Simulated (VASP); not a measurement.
# Sn3Se in VASP: further runs

Aim: see how the results for Sn3Se move with the level of theory and the settings. Levels: PBE, PBEsol. Tasks: single point, relaxation of the atoms.

Everything below comes from runs of VASP 6.6.1. Logs are shortened: lines on timing, memory, paths and dates and some standing lists are left out, and cuts for length are marked.

## Step 1: The cell of the first run

The structure is cubic, space group Fm-3m (No. 225). The conventional cell has a = 7.416 Å, b = 7.416 Å, c = 7.416 Å, α = 90.00°, β = 90.00°, γ = 90.00°. Within 4.2 Å of Sn (site symmetry m-3m) lie 8 Sn at 3.21 Å and 6 Se at 3.71 Å. Within 4.2 Å of Sn (site symmetry -43m) lie 10 Sn at 3.21 to 3.71 Å and 4 Se at 3.21 Å. Se (site symmetry m-3m) has 14 Sn at 3.21 to 3.71 Å within 4.2 Å.

## Step 2: Single point, PBE

INCAR

```
SYSTEM = Sn3Se
PREC     = Accurate       ! precision mode
ENCUT    = 520            ! plane-wave cutoff, eV
EDIFF    = 1E-6           ! SCF threshold, eV
ISMEAR   = -1             ! smearing method
SIGMA    = 0.05           ! smearing width, eV
LREAL    = .FALSE.        ! projectors in reciprocal space
LASPH    = .TRUE.         ! aspherical terms in the spheres
NELM     = 80             ! most SCF steps
ALGO     = Normal         ! electronic algorithm
ISIF     = 2              ! what is computed and relaxed
LWAVE    = .FALSE.        ! write WAVECAR
LCHARG   = .TRUE.         ! write CHGCAR
GGA      = PE             ! functional
LELF     = .TRUE.         ! ELF
LVHAR    = .TRUE.       
NBANDS   = 32             ! bands
```

KPOINTS

```
Automatic mesh
0
G
  6 6 6
  0 0 0
```

POSCAR

```
Sn3Se
1.0
    0.0000000000      3.7080826276      3.7080826276
    3.7080826276      0.0000000000      3.7080826276
    3.7080826276      3.7080826276      0.0000000000
Sn Se
3 1
Direct
    0.5000000000      0.5000000000      0.5000000000
    0.7500000000      0.7500000000      0.7500000000
    0.2500000000      0.2500000000      0.2500000000
    0.0000000000      0.0000000000      0.0000000000
```

Potentials or basis: VASP PAW PBE potentials, release 64 (Sn_d, Se).

On the command line:

```sh
$ cat potpaw_PBE.64/Sn_d/POTCAR potpaw_PBE.64/Se/POTCAR > POTCAR
$ mpirun -np 1 vasp_std > vasp.out
```

OUTCAR:

```text
SYSTEM = Sn3Se
   PREC = Accurate
   ENCUT = 520
   EDIFF = 1E-6
   ISMEAR = -1
   LREAL = .FALSE.
   LASPH = .TRUE.
   NELM = 80
   ISIF = 2
   GGA = PE

 ion  position               nearest neighbor table
   1  0.500  0.500  0.500-   2 3.21   3 3.21   3 3.21   3 3.21   3 3.21   2 3.21   2 3.21   2 3.21

   2  0.750  0.750  0.750-   1 3.21   4 3.21   1 3.21   1 3.21   1 3.21   4 3.21   4 3.21   4 3.21
                             3 3.71   3 3.71   3 3.71   3 3.71   3 3.71   3 3.71
   3  0.250  0.250  0.250-   1 3.21   4 3.21   4 3.21   4 3.21   4 3.21   1 3.21   1 3.21   1 3.21
                             2 3.71   2 3.71   2 3.71   2 3.71   2 3.71   2 3.71
   4  0.000  0.000  0.000-   2 3.21   3 3.21   2 3.21   2 3.21   2 3.21   3 3.21   3 3.21   3 3.21

  LATTYP: Found a face centered cubic cell.
 ALAT       =     7.4161652552

  Lattice vectors:

 A1 = (   0.0000000000,   3.7080826276,   3.7080826276)
 A2 = (   3.7080826276,   0.0000000000,   3.7080826276)
 A3 = (   3.7080826276,   3.7080826276,   0.0000000000)

Analysis of symmetry for initial positions (statically):
=====================================================================
 Subroutine PRICEL returns:
 Original cell was already a primitive cell.

 Routine SETGRP: Setting up the symmetry group for a
 face centered cubic supercell.

 Subroutine GETGRP returns: Found 48 space group operations
 (whereof 48 operations were pure point group operations)
 out of a pool of 48 trial point group operations.

The static configuration has the point symmetry O_h .

Analysis of symmetry for dynamics (positions and initial velocities):
=====================================================================
 Subroutine PRICEL returns:
 Original cell was already a primitive cell.

 Routine SETGRP: Setting up the symmetry group for a
 face centered cubic supercell.

 Subroutine GETGRP returns: Found 48 space group operations
 (whereof 48 operations were pure point group operations)
 out of a pool of 48 trial point group operations.

The dynamic configuration has the point symmetry O_h .

 Subroutine INISYM returns: Found 48 space group operations
 (whereof 48 operations are pure point group operations),
 and found     1 'primitive' translations

----------------------------------------------------------------------------------------

                                     Primitive cell

  volume of cell :     101.9714

  direct lattice vectors                    reciprocal lattice vectors
     0.000000000  3.708082628  3.708082628    -0.134840577  0.134840577  0.134840577
     3.708082628  0.000000000  3.708082628     0.134840577 -0.134840577  0.134840577
     3.708082628  3.708082628  0.000000000     0.134840577  0.134840577 -0.134840577

  length of vectors
     5.244020742  5.244020742  5.244020742     0.233550730  0.233550730  0.233550730

  position of ions in fractional coordinates (direct lattice)
     0.500000000  0.500000000  0.500000000
     0.750000000  0.750000000  0.750000000
     0.250000000  0.250000000  0.250000000
     0.000000000  0.000000000  0.000000000

  ion indices of the primitive-cell ions
   primitive index   ion index
                 1           1
                 2           2
                 3           3
                 4           4

----------------------------------------------------------------------------------------

 KPOINTS: Automatic mesh

Automatic generation of k-mesh.
 Grid dimensions read from file:
 generate k-points for:    6    6    6

 Generating k-lattice:

  Cartesian coordinates                     Fractional coordinates (reciprocal lattice)
    -0.022473429  0.022473429  0.022473429     0.166666667  0.000000000  0.000000000
     0.022473429 -0.022473429  0.022473429     0.000000000  0.166666667  0.000000000
     0.022473429  0.022473429 -0.022473429     0.000000000  0.000000000  0.166666667

  Length of vectors
     0.038925122  0.038925122  0.038925122

  Shift w.r.t. Gamma in fractional coordinates (k-lattice)
     0.000000000  0.000000000  0.000000000

 Subroutine IBZKPT returns following result:
 ===========================================

 Found     16 irreducible k-points:

 Following reciprocal coordinates:
            Coordinates               Weight
  0.000000  0.000000  0.000000      1.000000
  0.166667  0.000000  0.000000      8.000000
  0.333333  0.000000  0.000000      8.000000
  0.500000  0.000000  0.000000      4.000000
  0.166667  0.166667  0.000000      6.000000
  0.333333  0.166667  0.000000     24.000000
[... 8 lines left out ...]
 -0.333333  0.333333  0.166667     24.000000
 -0.333333  0.500000  0.166667     12.000000
   k-points           NKPTS =     16   k-points in BZ     NKDIM =     16   number of bands    NBANDS=     32
   number of dos      NEDOS =    301   number of ions     NIONS =      4
   total plane-waves  NPLWV =  64000
   dimension x,y,z NGX =    40 NGY =   40 NGZ =   40
   dimension x,y,z NGXF=    80 NGYF=   80 NGZF=   80
   ions per type =               3   1
   NGX,Y,Z   is equivalent  to a cutoff of  12.68, 12.68, 12.68 a.u.
   NGXF,Y,Z  is equivalent  to a cutoff of  25.36, 25.36, 25.36 a.u.
 SYSTEM =  Sn3Se
   PREC   = accura    normal or accurate (medium, high low for compatibility)
   ISTART =      0    job   : 0-new  1-cont  2-samecut
   ICHARG =      2    charge: 1-file 2-atom 10-const
   ISPIN  =      1    spin polarized calculation?
   LNONCOLLINEAR =      F non collinear calculations
   LSORBIT =      F    spin-orbit coupling
   LASPH  =      T    aspherical Exc in radial PAW
   ENCUT  =  520.0 eV  38.22 Ry    6.18 a.u.   9.75  9.75  9.75*2*pi/ulx,y,z
   NELM   =     80;   NELMIN=  2; NELMDL= -5     # of ELM steps
   EDIFF  = 0.1E-05   stopping-criterion for ELM
   LREAL  =      F    real-space projection
   EDIFFG = 0.1E-04   stopping-criterion for IOM
   NSW    =      0    number of steps for IOM
   IBRION =     -1    ionic relax: 0-MD 1-quasi-New 2-CG
   NFREE  =      0    steps in history (QN), initial steepest desc. (CG)
   ISIF   =      2    stress and relaxation
   ISYM   =      2    0-nonsym 1-usesym 2-fastsym
   POTIM  = 0.5000    time-step for ionic-motion
   TEBEG  =    0.0;   TEEND  =   0.0 temperature during run
   PSTRESS=    0.0 pullay stress
   NELECT =      48.0000    total number of electrons
   NUPDOWN=      -1.0000    fix difference up-down
   EMIN   =  10.00;   EMAX   =-10.00  energy-range for DOS
   EFERMI =   0.00;   METHOD = LEGACY
   ISMEAR =    -1;   SIGMA  =   0.05  broadening in eV -4-tet -1-fermi 0-gaus
   EFERMI_NEDOS =   21; number of points for ismear=-14 and -15
   IALGO  =     38    algorithm
   IMIX   =      4    mixing-type and parameters
     AMIX     =   0.40;   BMIX     =  1.00
     AMIX_MAG =   1.60;   BMIX_MAG =  1.00
  volume/ion in A,a.u.               =      25.49       172.03
  Fermi-wavevector in a.u.,A,eV,Ry     =   1.273491  2.406549 22.065643  1.621779
  Thomas-Fermi vector in A             =   2.406311
   LORBIT       =      0    0 simple, 1 ext, 2 COOP (PROOUT), +10 PAW based schemes
   GGA     = PE    functional components
   LHFCALC =     F    Hartree Fock is set to
   AEXX    =    0.0000 exact exchange contribution
   IVDW    =     0    specifies the selected vdW correction
   LEPSILON=     F    determine dielectric tensor
   LRPA    =     F    only Hartree local field effects (RPA)
 non-spin polarized calculation
  energy-cutoff  :      520.00
  volume of cell :      101.97
 maximum number of plane-waves:      2778
   NGX = 19   NGY = 19   NGZ = 19

 number of electron      48.0000018 magnetization

 Free energy of the ion-electron system (eV)
  ---------------------------------------------------
  ext. energy  EPLUGINS =         0.00000000
  ---------------------------------------------------
  free energy    TOTEN  =       -14.85302349 eV

  energy without entropy =      -14.82317032  energy(sigma->0) =      -14.83809691

 E-fermi :   7.4580     XC(G=0): -10.3860

 val. band max:        7.4533014838   @ k =  -0.3333   0.3333   0.1667
 cond. band min:       7.4930204830   @ k =   0.5000   0.3333   0.1667
 fundamental gap:      0.0397189992
 Fermi energy:         7.4580231985

 k-point     1 :       0.0000    0.0000    0.0000
  band No.  band energies     occupation
      1     -14.1773      2.00000
      2     -14.1773      2.00000
      3     -14.1437      2.00000
      4     -14.1437      2.00000
      5     -14.1437      2.00000
      6     -14.1291      2.00000
[... 24 lines left out ...]
     31      14.1706      0.00000
     32      14.1706      0.00000

 k-point     2 :       0.1667    0.0000    0.0000
  band No.  band energies     occupation
      1     -14.1695      2.00000
      2     -14.1695      2.00000
      3     -14.1534      2.00000
      4     -14.1472      2.00000
      5     -14.1472      2.00000
      6     -14.1272      2.00000
[... 24 lines left out ...]
     31      12.6882      0.00000
     32      13.8262      0.00000

 k-point     3 :       0.3333    0.0000    0.0000
  band No.  band energies     occupation
      1     -14.1532      2.00000
      2     -14.1532      2.00000
      3     -14.1525      2.00000
      4     -14.1491      2.00000
      5     -14.1491      2.00000
      6     -14.1245      2.00000
[... 24 lines left out ...]
     31      12.2656      0.00000
     32      14.4013      0.00000

 k-point     4 :       0.5000    0.0000    0.0000
  band No.  band energies     occupation
      1     -14.1560      2.00000
      2     -14.1560      2.00000
      3     -14.1415      2.00000
      4     -14.1258      2.00000
      5     -14.1258      2.00000
      6     -14.1254      2.00000
[... 374 lines left out ...]
     31      12.5540      0.00000
     32      14.2168      0.00000

 k-point    15 :      -0.3333    0.3333    0.1667
  band No.  band energies     occupation
      1     -14.1555      2.00000
      2     -14.1549      2.00000
      3     -14.1463      2.00000
      4     -14.1428      2.00000
      5     -14.1366      2.00000
      6     -14.1358      2.00000
[... 24 lines left out ...]
     31      13.0060      0.00000
     32      15.7337      0.00000

 k-point    16 :      -0.3333    0.5000    0.1667
  band No.  band energies     occupation
      1     -14.1590      2.00000
      2     -14.1538      2.00000
      3     -14.1496      2.00000
      4     -14.1477      2.00000
      5     -14.1458      2.00000
      6     -14.1318      2.00000
[... 24 lines left out ...]
     31      12.4608      0.00000
     32      14.7857      0.00000

------------------------ aborting loop because EDIFF is reached ----------------------------------------

  FORCE on cell =-STRESS in cart. coord.  units (eV):
  Direction    XX          YY          ZZ          XY          YZ          ZX
  --------------------------------------------------------------------------------------
  -------------------------------------------------------------------------------------
  Total        0.5021097      0.5021097      0.5021097      0.0000000      0.0000000      0.0000000
  in kB        7.8891649      7.8891649      7.8891649      0.0000000      0.0000000      0.0000000
  external PRESSURE =       7.8891649 kB  Pullay stress =       0.0000000 kB

 VOLUME and BASIS-vectors are now :
 -----------------------------------------------------------------------------
  energy-cutoff  :      520.00
  volume of cell :      101.97
      direct lattice vectors                 reciprocal lattice vectors
     0.000000000  3.708082628  3.708082628    -0.134840577  0.134840577  0.134840577
     3.708082628  0.000000000  3.708082628     0.134840577 -0.134840577  0.134840577
     3.708082628  3.708082628  0.000000000     0.134840577  0.134840577 -0.134840577

 POSITION                                       TOTAL-FORCE (eV/Angst)
 -----------------------------------------------------------------------------------
      3.70808      3.70808      3.70808         0.000000      0.000000      0.000000
      5.56212      5.56212      5.56212        -0.000000     -0.000000     -0.000000
      1.85404      1.85404      1.85404        -0.000000     -0.000000     -0.000000
      0.00000      0.00000      0.00000         0.000000      0.000000      0.000000
 -----------------------------------------------------------------------------------
    total drift:                               -0.000000     -0.000000      0.000000

  FREE ENERGIE OF THE ION-ELECTRON SYSTEM (eV)
  ---------------------------------------------------
  free  energy   TOTEN  =       -14.8530234909 eV

  energy  without entropy=      -14.8231703201  energy(sigma->0) =      -14.83809691
```

Wall time 34 s (1 thread of Intel Xeon 6975P-C (Granite Rapids), shared host); peak memory 0.24 GiB.

Results:

- Free energy: -14.8530 eV
- Pressure: 0.8 GPa
- Band gap on the k mesh: zero (band 24 reaches 8.10 eV, above the bottom of band 25 at 6.11 eV)

Caveat: spin-orbit coupling is left out, which moves the levels of the heavy elements.

## Step 3: Single point, PBE

This run uses another cell than the first one, of 26.01 Å³/atom, 1.020 times its volume.

INCAR

```
SYSTEM = Sn3Se
  PREC = Accurate
  ENCUT = 520
  EDIFF = 1E-7
  ISMEAR = -1
  SIGMA = 0.05
  LREAL = .FALSE.
  LASPH = .TRUE.
  NELM = 80
  ALGO = Normal
  ISIF = 2
  LWAVE = .FALSE.
  LCHARG = .FALSE.
  GGA = PE
  NBANDS = 32
```

KPOINTS

```
regular mesh
0
G
  6 6 6
  0 0 0
```

POSCAR

```
Sn3Se
1.0
    0.0000000000      3.7331380000      3.7331380000
    3.7331380000      0.0000000000      3.7331380000
    3.7331380000      3.7331380000      0.0000000000
Sn Se
3 1
Direct
    0.5000000000      0.5000000000      0.5000000000
    0.7500000000      0.7500000000      0.7500000000
    0.2500000000      0.2500000000      0.2500000000
    0.0000000000      0.0000000000      0.0000000000
```

Potentials or basis: VASP PAW PBE potentials, release 64 (Sn_d, Se).

On the command line:

```sh
$ cat potpaw_PBE.64/Sn_d/POTCAR potpaw_PBE.64/Se/POTCAR > POTCAR
$ mpirun -np 1 vasp_std > vasp.out
```

OUTCAR:

```text
SYSTEM = Sn3Se
   PREC = Accurate
   ENCUT = 520
   EDIFF = 1E-7
   ISMEAR = -1
   LREAL = .FALSE.
   LASPH = .TRUE.
   NELM = 80
   ISIF = 2
   GGA = PE

 ion  position               nearest neighbor table
   1  0.500  0.500  0.500-   3 3.23   3 3.23   3 3.23   2 3.23   2 3.23   2 3.23   3 3.23   2 3.23

   2  0.750  0.750  0.750-   1 3.23   1 3.23   1 3.23   4 3.23   4 3.23   4 3.23   4 3.23   1 3.23
                             3 3.73   3 3.73   3 3.73   3 3.73   3 3.73   3 3.73
[... 752 lines left out ...]
  --------------------------------------------------------------------------------------
  -------------------------------------------------------------------------------------
  Total       -0.1526232     -0.1526232     -0.1526232      0.0000000      0.0000000     -0.0000000
  in kB       -2.3500601     -2.3500601     -2.3500601      0.0000000      0.0000000     -0.0000000
  external PRESSURE =      -2.3500601 kB  Pullay stress =       0.0000000 kB

 VOLUME and BASIS-vectors are now :
 -----------------------------------------------------------------------------
  energy-cutoff  :      520.00
  volume of cell :      104.05
      direct lattice vectors                 reciprocal lattice vectors
     0.000000000  3.733138000  3.733138000    -0.133935579  0.133935579  0.133935579
     3.733138000  0.000000000  3.733138000     0.133935579 -0.133935579  0.133935579
     3.733138000  3.733138000  0.000000000     0.133935579  0.133935579 -0.133935579

 POSITION                                       TOTAL-FORCE (eV/Angst)
 -----------------------------------------------------------------------------------
      3.73314      3.73314      3.73314        -0.000000     -0.000000      0.000000
      5.59971      5.59971      5.59971         0.000000      0.000000     -0.000000
      1.86657      1.86657      1.86657        -0.000000     -0.000000      0.000000
      0.00000      0.00000      0.00000        -0.000000     -0.000000      0.000000
 -----------------------------------------------------------------------------------
    total drift:                               -0.000000     -0.000000      0.000000

  FREE ENERGIE OF THE ION-ELECTRON SYSTEM (eV)
  ---------------------------------------------------
  free  energy   TOTEN  =       -14.8571431274 eV

  energy  without entropy=      -14.8258639173  energy(sigma->0) =      -14.84150352
```

OSZICAR:

```text
N       E                     dE             d eps       ncg     rms          rms(c)
DAV:   1     0.451006687289E+03    0.45101E+03   -0.23925E+04  1048   0.220E+03
DAV:   2     0.444559683304E+02   -0.40655E+03   -0.39290E+03  1024   0.558E+02
DAV:   3    -0.124373016311E+02   -0.56893E+02   -0.55195E+02  1248   0.174E+02
DAV:   4    -0.149847734285E+02   -0.25475E+01   -0.25355E+01  1120   0.394E+01
DAV:   5    -0.150627407422E+02   -0.77967E-01   -0.77957E-01  1352   0.726E+00    0.346E+00
DAV:   6    -0.148612009575E+02    0.20154E+00   -0.35641E-01  1360   0.773E+00    0.205E+00
DAV:   7    -0.148591688905E+02    0.20321E-02   -0.11072E-01  1192   0.262E+00    0.105E+00
DAV:   8    -0.148573579002E+02    0.18110E-02   -0.16372E-02  1192   0.890E-01    0.185E-01
DAV:   9    -0.148571094768E+02    0.24842E-03   -0.14130E-03  1216   0.253E-01    0.619E-02
DAV:  10    -0.148571415987E+02   -0.32122E-04   -0.26745E-04  1240   0.174E-01    0.236E-02
DAV:  11    -0.148571438965E+02   -0.22978E-05   -0.35586E-05  1208   0.766E-02    0.866E-03
DAV:  12    -0.148571431005E+02    0.79597E-06   -0.57352E-06  1496   0.178E-02    0.237E-03
DAV:  13    -0.148571431274E+02   -0.26908E-07   -0.61849E-07  1128   0.168E-02
   1 F= -.14857143E+02 E0= -.14841504E+02  d E =-.312792E-01
```

Run time: 34 s. Hardware: 1 thread of Intel Xeon 6975P-C (Granite Rapids), shared host; peak memory 0.25 GiB.

Results:

```
Free energy            : -14.8571 eV
Pressure               : -0.2 GPa
Band gap on the k mesh : zero (band 24 reaches 7.84 eV, above the bottom of band 25 at 5.92 eV)
```

Caveat: spin-orbit coupling is left out, which moves the levels of the heavy elements.

(Part 1 of 2 ends here.)
